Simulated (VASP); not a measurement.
# Au (R-3m) in VASP: a series of runs

Au is run at these levels: r2SCAN; tasks: single point.

Everything below comes from runs of VASP 6.6.1. Logs are shortened: lines on timing, memory, paths and dates and some standing lists are left out, and cuts for length are marked.

**1. The cell of the first run**

Symmetry: R-3m, No. 166, trigonal system. The conventional cell has a = 3.928 Å, b = 3.928 Å, c = 4.089 Å, α = 90.00°, β = 90.00°, γ = 120.00°. Au (site symmetry -3m) has 12 Au at 2.65 to 3.55 Å within 3.6 Å.

**2. Single point, r2SCAN**

Contents of POSCAR:

```
Au
1.0
   -1.0645922025      1.7126048476      1.7126048476
    1.7126048476     -1.0645922025      1.7126048476
    1.7126048476      1.7126048476     -1.0645922025
Au
1
Direct
    0.0000000000      0.0000000000      0.0000000000
```

Contents of INCAR.step1:

```
SYSTEM = Au
  PREC = Accurate
  ENCUT = 520
  ISMEAR = 0
  SIGMA = 0.15
  LREAL = .False.
  LASPH = .True.
  NELM = 60
  NBANDS = 12
  GGA = PE
  ALGO = Normal
  EDIFF = 1E-4
  LWAVE = .True.
  LCHARG = .False.
```

Contents of INCAR.step2:

```
SYSTEM = Au
  PREC = Accurate
  ENCUT = 520
  EDIFF = 1E-6
  ISMEAR = 0
  SIGMA = 0.15
  LREAL = .False.
  LASPH = .True.
  NELM = 60
  ALGO = Normal
  ISIF = 2
  LWAVE = .False.
  LCHARG = .False.
  METAGGA = R2SCAN
  LMIXTAU = .True.
  NBANDS = 12
  ISTART = 1
```

Contents of KPOINTS:

```
regular mesh
0
Gamma
  22 22 22
  0 0 0
```

Potentials or basis: VASP PAW PBE potentials, release 64 (Au).

Started as:

```
cat potpaw_PBE.64/Au/POTCAR > POTCAR
cp INCAR.step1 INCAR
mpirun -np 1 vasp_std > vasp.out
cp INCAR.step2 INCAR
mpirun -np 1 vasp_std > vasp.out
```

OUTCAR:

```text
SYSTEM = Au
   PREC = Accurate
   ENCUT = 520
   EDIFF = 1E-6
   ISMEAR = 0
   LREAL = .False.
   LASPH = .True.
   NELM = 60
   ISIF = 2
   METAGGA = R2SCAN
   ISTART = 1

 ion  position               nearest neighbor table
   1  0.000  0.000  0.000-

  LATTYP: Found a trigonal (rhomboedric) cell.
 ALAT       =     2.6456355164
 COS(alpha) =    -0.1019283746

  Lattice vectors:

 A1 = (  -1.0645922025,   1.7126048476,   1.7126048476)
 A2 = (   1.7126048476,  -1.0645922025,   1.7126048476)
 A3 = (   1.7126048476,   1.7126048476,  -1.0645922025)

Analysis of symmetry for initial positions (statically):
=====================================================================
 Subroutine PRICEL returns:
 Original cell was already a primitive cell.

 Routine SETGRP: Setting up the symmetry group for a
 trigonal (rhombohedral) supercell.

 Subroutine GETGRP returns: Found 12 space group operations
 (whereof 12 operations were pure point group operations)
 out of a pool of 12 trial point group operations.

The static configuration has the point symmetry D_3d.

Analysis of symmetry for dynamics (positions and initial velocities):
=====================================================================
 Subroutine PRICEL returns:
 Original cell was already a primitive cell.

 Routine SETGRP: Setting up the symmetry group for a
 trigonal (rhombohedral) supercell.

 Subroutine GETGRP returns: Found 12 space group operations
 (whereof 12 operations were pure point group operations)
 out of a pool of 12 trial point group operations.

The dynamic configuration has the point symmetry D_3d.

 Subroutine INISYM returns: Found 12 space group operations
 (whereof 12 operations are pure point group operations),
 and found     1 'primitive' translations

----------------------------------------------------------------------------------------

                                     Primitive cell

  volume of cell :      18.2070

  direct lattice vectors                    reciprocal lattice vectors
    -1.064592203  1.712604848  1.712604848    -0.098844194  0.261231084  0.261231084
     1.712604848 -1.064592203  1.712604848     0.261231084 -0.098844194  0.261231084
     1.712604848  1.712604848 -1.064592203     0.261231084  0.261231084 -0.098844194

  length of vectors
     2.645635516  2.645635516  2.645635516     0.382431083  0.382431083  0.382431083

  position of ions in fractional coordinates (direct lattice)
     0.000000000  0.000000000  0.000000000

  ion indices of the primitive-cell ions
   primitive index   ion index
                 1           1

----------------------------------------------------------------------------------------

 KPOINTS: regular mesh

Automatic generation of k-mesh.
 Grid dimensions read from file:
 generate k-points for:   22   22   22

 Generating k-lattice:

  Cartesian coordinates                     Fractional coordinates (reciprocal lattice)
    -0.004492918  0.011874140  0.011874140     0.045454545  0.000000000  0.000000000
     0.011874140 -0.004492918  0.011874140     0.000000000  0.045454545  0.000000000
     0.011874140  0.011874140 -0.004492918     0.000000000  0.000000000  0.045454545

  Length of vectors
     0.017383231  0.017383231  0.017383231

  Shift w.r.t. Gamma in fractional coordinates (k-lattice)
     0.000000000  0.000000000  0.000000000

 Subroutine IBZKPT returns following result:
 ===========================================

 Found   1024 irreducible k-points:

 Following reciprocal coordinates:
            Coordinates               Weight
  0.000000  0.000000  0.000000      1.000000
  0.045455  0.000000  0.000000      6.000000
  0.090909  0.000000  0.000000      6.000000
  0.136364  0.000000  0.000000      6.000000
  0.181818  0.000000  0.000000      6.000000
  0.227273 -0.000000  0.000000      6.000000
[... 16 lines left out ...]
  0.500000  0.045455  0.000000     12.000000
 -0.454545  0.045455 -0.000000     12.000000
 [... further k-points ...]
   k-points           NKPTS =   1024   k-points in BZ     NKDIM =   1024   number of bands    NBANDS=     12
   number of dos      NEDOS =    301   number of ions     NIONS =      1
   total plane-waves  NPLWV =   8000
   dimension x,y,z NGX =    20 NGY =   20 NGZ =   20
   dimension x,y,z NGXF=    40 NGYF=   40 NGZF=   40
   ions per type =               1
   NGX,Y,Z   is equivalent  to a cutoff of  12.57, 12.57, 12.57 a.u.
   NGXF,Y,Z  is equivalent  to a cutoff of  25.14, 25.14, 25.14 a.u.
 SYSTEM =  Au
   PREC   = accura    normal or accurate (medium, high low for compatibility)
   ISTART =      1    job   : 0-new  1-cont  2-samecut
   ICHARG =      0    charge: 1-file 2-atom 10-const
   ISPIN  =      1    spin polarized calculation?
   LNONCOLLINEAR =      F non collinear calculations
   LSORBIT =      F    spin-orbit coupling
   LASPH  =      T    aspherical Exc in radial PAW
   ENCUT  =  520.0 eV  38.22 Ry    6.18 a.u.   4.92  4.92  4.92*2*pi/ulx,y,z
   NELM   =     60;   NELMIN=  2; NELMDL=  0     # of ELM steps
   EDIFF  = 0.1E-05   stopping-criterion for ELM
   LREAL  =      F    real-space projection
[... 7 lines left out ...]
   TEBEG  =    0.0;   TEEND  =   0.0 temperature during run
   PSTRESS=    0.0 pullay stress
   NELECT =      11.0000    total number of electrons
   NUPDOWN=      -1.0000    fix difference up-down
   EMIN   =  10.00;   EMAX   =-10.00  energy-range for DOS
   EFERMI =   0.00;   METHOD = LEGACY
   ISMEAR =     0;   SIGMA  =   0.15  broadening in eV -4-tet -1-fermi 0-gaus
   EFERMI_NEDOS =   21; number of points for ismear=-14 and -15
   IALGO  =     38    algorithm
   IMIX   =      4    mixing-type and parameters
     AMIX     =   0.40;   BMIX     =  1.00
     AMIX_MAG =   1.60;   BMIX_MAG =  1.00
  volume/ion in A,a.u.               =      18.21       122.87
  Fermi-wavevector in a.u.,A,eV,Ry     =   1.383968  2.615320 26.060157  1.915367
  Thomas-Fermi vector in A             =   2.508516
   LORBIT       =      0    0 simple, 1 ext, 2 COOP (PROOUT), +10 PAW based schemes
   METAGGA = R2SCAN    functional components
   LHFCALC =     F    Hartree Fock is set to
   AEXX    =    0.0000 exact exchange contribution
   IVDW    =     0    specifies the selected vdW correction
   LEPSILON=     F    determine dielectric tensor
   LRPA    =     F    only Hartree local field effects (RPA)
 non-spin polarized calculation
 Gauss-broadening in eV      SIGMA  =   0.15
  energy-cutoff  :      520.00
  volume of cell :       18.21
 maximum number of plane-waves:       507
   NGX =  9   NGY =  9   NGZ =  9

 number of electron      10.9999999 magnetization

 Free energy of the ion-electron system (eV)
  ---------------------------------------------------
  ext. energy  EPLUGINS =         0.00000000
  ---------------------------------------------------
  free energy    TOTEN  =       -50.36037772 eV

  energy without entropy =      -50.35722314  energy(sigma->0) =      -50.35880043

 E-fermi :   7.9341     XC(G=0): -13.0335

 val. band max:        7.9193538321   @ k =  -0.0909   0.5000   0.0455
 cond. band min:       7.9347187284   @ k =  -0.2273  -0.4091   0.0455
 fundamental gap:      0.0153648963
 Fermi energy:         7.9341388973

 k-point     1 :       0.0000    0.0000    0.0000
  band No.  band energies     occupation
      1      -1.1369      2.00000
      2       1.2695      2.00000
      3       1.2695      2.00000
      4       6.0610      2.00000
      5       6.2824      2.00000
      6       6.2824      2.00000
      7      22.9997      0.00000
      8      22.9997      0.00000
      9      24.1638      0.00000
     10      29.5131      0.00000
     11      31.9072      0.00000
     12      31.9072      0.00000

 k-point     2 :       0.0455    0.0000    0.0000
  band No.  band energies     occupation
      1      -1.0773      2.00000
      2       1.2778      2.00000
      3       1.3158      2.00000
      4       6.0356      2.00000
      5       6.2445      2.00000
      6       6.2710      2.00000
      7      22.7506      0.00000
      8      23.0839      0.00000
      9      24.0261      0.00000
     10      29.8361      0.00000
     11      31.5390      0.00000
     12      32.1307      0.00000

 k-point     3 :       0.0909    0.0000    0.0000
  band No.  band energies     occupation
      1      -0.9052      2.00000
      2       1.3018      2.00000
      3       1.4578      2.00000
      4       5.9470      2.00000
      5       6.1356      2.00000
      6       6.2548      2.00000
      7      21.8061      0.00000
      8      23.3291      0.00000
      9      24.1187      0.00000
     10      30.3348      0.00000
     11      30.7734      0.00000
     12      32.9436      0.00000
[... 286 lines left out ...]
 k-point    23 :       0.5000    0.0455    0.0000
  band No.  band energies     occupation
      1       1.1628      2.00000
      2       1.6828      2.00000
      3       4.5093      2.00000
      4       4.7269      2.00000
      5       6.3404      2.00000
      6       7.3534      2.00000
      7      10.7220      0.00000
      8      24.7769      0.00000
      9      26.6147      0.00000
     10      28.9911      0.00000
     11      31.5281      0.00000
     12      34.0256      0.00000

 k-point    24 :      -0.4545    0.0455   -0.0000
  band No.  band energies     occupation
      1       1.1329      2.00000
      2       1.6813      2.00000
      3       4.4548      2.00000
      4       4.7526      2.00000
      5       6.3363      2.00000
      6       6.9629      2.00000
      7      11.2367      0.00000
      8      24.9382      0.00000
      9      26.9290      0.00000
     10      28.6715      0.00000
     11      31.2060      0.00000
     12      33.8517      0.00000

 [... further k-points ...]

------------------------ aborting loop because EDIFF is reached ----------------------------------------

  FORCE on cell =-STRESS in cart. coord.  units (eV):
  Direction    XX          YY          ZZ          XY          YZ          ZX
  --------------------------------------------------------------------------------------
  -------------------------------------------------------------------------------------
  Total        1.6293487      1.6293487      1.6293487     -0.2180271     -0.2180271     -0.2180271
  in kB      143.3790163    143.3790163    143.3790163    -19.1858943    -19.1858943    -19.1858943
  external PRESSURE =     143.3790163 kB  Pullay stress =       0.0000000 kB

 VOLUME and BASIS-vectors are now :
 -----------------------------------------------------------------------------
  energy-cutoff  :      520.00
  volume of cell :       18.21
      direct lattice vectors                 reciprocal lattice vectors
    -1.064592203  1.712604848  1.712604848    -0.098844194  0.261231084  0.261231084
     1.712604848 -1.064592203  1.712604848     0.261231084 -0.098844194  0.261231084
     1.712604848  1.712604848 -1.064592203     0.261231084  0.261231084 -0.098844194

 POSITION                                       TOTAL-FORCE (eV/Angst)
 -----------------------------------------------------------------------------------
      0.00000      0.00000      0.00000         0.000000     -0.000000     -0.000000
 -----------------------------------------------------------------------------------
    total drift:                                0.000000     -0.000000      0.000000

  FREE ENERGIE OF THE ION-ELECTRON SYSTEM (eV)
  ---------------------------------------------------
  free  energy   TOTEN  =       -50.3603777226 eV

  energy  without entropy=      -50.3572231405  energy(sigma->0) =      -50.35880043
```

It took 5.5 min on 1 thread of Intel Xeon 8259CL, shared host; peak memory 0.31 GiB.

What came out:

| Item | Value |
| --- | --- |
| Free energy | -50.3604 eV |
| Pressure | 14.3 GPa |
| Band gap on the k mesh | zero (an odd number of electrons rules out a gap without spin polarisation) |

Stress tensor (GPa, compression positive):
```
14.34 -1.92 -1.92
-1.92 14.34 -1.92
-1.92 -1.92 14.34
```

Levels at points of the mesh, in eV from the Fermi level:
```
           k point  band 2  band 3  band 4  band 5  band 6  band 7  band 8  band 9  band 10  band 11
(0.00, 0.00, 0.00)   -6.66   -6.66   -1.87   -1.65   -1.65   15.07   15.07   16.23    21.58    23.97
(0.50, 0.00, 0.00)   -6.29   -3.30   -3.17   -1.56   -0.77    2.78   16.87   18.83    21.13    23.87
(0.50, 0.50, 0.00)   -5.94   -3.18   -2.84   -0.15    2.97    5.51    7.58   13.61    20.92    21.57
(0.50, 0.50, 0.50)   -6.22   -5.26   -0.08   -0.08    8.32    8.32    9.35   13.67    13.77    17.67
```

Caveat: the cell stands under pressure; the PAW data sets were made with another functional, which shifts forces and pressure a little; spin-orbit coupling is left out, which moves the levels of the heavy elements.

**3. Single point, r2SCAN**

Contents of POSCAR:

```
Au
1.0
   -2.4360327815      1.7400234154      1.7400234154
    1.7400234154     -2.4360327815      1.7400234154
    1.7400234154      1.7400234154     -2.4360327815
Au
1
Direct
    0.0000000000      0.0000000000      0.0000000000
```

Contents of INCAR.step1:

```
ALGO = Normal
EDIFF = 1E-4
ENCUT = 520
GGA = PE
ISMEAR = 0
LASPH = T
LCHARG = F
LREAL = F
LWAVE = T
NBANDS = 12
NELM = 60
PREC = Accurate
SIGMA = 0.15
```

Contents of INCAR.step2:

```
ALGO = Normal
EDIFF = 1E-6
ENCUT = 520
ISIF = 2
ISMEAR = 0
ISTART = 1
LASPH = T
LCHARG = F
LMIXTAU = T
LREAL = F
LWAVE = F
METAGGA = R2SCAN
NBANDS = 12
NELM = 60
PREC = Accurate
SIGMA = 0.15
```

Contents of KPOINTS:

```
k-points
0
Gamma
  22 22 22
```

Potentials or basis: VASP PAW PBE potentials, release 64 (Au).

Started as:

```
cat potpaw_PBE.64/Au/POTCAR > POTCAR
cp INCAR.step1 INCAR
mpirun -np 1 vasp_std > vasp.out
cp INCAR.step2 INCAR
mpirun -np 1 vasp_std > vasp.out
```

Run time: 26 min. Hardware: 1 thread of Intel Xeon 8259CL, shared host; peak memory 0.32 GiB.

It converged, with:

* Free energy: -40.1361 eV
* Pressure: 213.5 GPa
* Band gap on the k mesh: zero (an odd number of electrons rules out a gap without spin polarisation)

Stress tensor (GPa, compression positive):
```
213.48 205.19 205.19
205.19 213.48 205.19
205.19 205.19 213.48
```

Levels at points of the mesh, in eV from the Fermi level:
```csv
k point,band 2,band 3,band 4,band 5,band 6,band 7,band 8,band 9,band 10,band 11
"(0.00, 0.00, 0.00)",-10.00,-8.24,-8.24,0.79,0.79,8.82,8.82,10.22,17.01,17.01
"(0.50, 0.00, 0.00)",-13.89,-4.44,-4.13,-2.15,5.35,13.09,14.11,15.04,19.66,19.70
"(0.50, 0.50, 0.00)",-9.13,-7.08,-4.38,-2.97,0.80,0.83,4.80,12.16,19.83,21.06
"(0.50, 0.50, 0.50)",-14.12,-4.13,-4.13,-1.03,9.91,9.91,9.94,15.31,15.31,21.20
```

Caveat: atoms lie so close that the PAW spheres overlap strongly, which falsifies energies and pressures; the cell stands under pressure; the PAW data sets were made with another functional, which shifts forces and pressure a little; spin-orbit coupling is left out, which moves the levels of the heavy elements.

(Part 1 of 2 ends here.)

The gap in the log of VASP goes by the Fermi energy; the results here count the filled bands.